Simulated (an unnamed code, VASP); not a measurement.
One calculation of CdS, two programs

```
Cd S
1.0
     0.00000    2.96333    2.96333
     2.96333    0.00000    2.96333
     2.96333    2.96333    0.00000
Cd S
1 1
Direct
  0.25000 0.25000 0.25000
  0.00000 0.00000 0.00000
```

Alike in both runs: task single point; functional PBE; k mesh 8 × 8 × 8; occupations gaussian, width 0.02 eV; no spin polarisation.

```csv
,VASP,unnamed code
version,VASP 6.6.1,unnamed code
potentials or method,"VASP PAW PBE potentials, release 64 (Cd, S)","scalar-relativistic, plane waves, PAW"
plane-wave cutoff (eV),500,420
valence electrons in the cell,18,26
```

|  | VASP | unnamed code | unnamed code less VASP |
| --- | --- | --- | --- |
| gap on the k mesh at the Fermi level (eV) | 1.04 | 1.04 | -0.002 |
| least direct gap on the mesh (eV) | 1.04 | 1.04 | -0.002 |
| pressure (GPa) | 0.3 | 0.0 | -0.28 |

VASP's potentials hold 18 valence electrons a cell and the unnamed code's 26, so a difference there can come from the potentials and not from the codes.

Time and hardware:

- unnamed code: 1.8 s of wall time on 1 thread (processor not recorded), started by `dft run input.yaml --threads 1 --pin off --max-ram 1331MiB --backend cpu --events-out ev --progress --plain --runs-dir out`.

Each time is that of a single run on a host shared with other jobs, which can slow it. A run may also have computed things that aren't shown. The unnamed code was a development build.
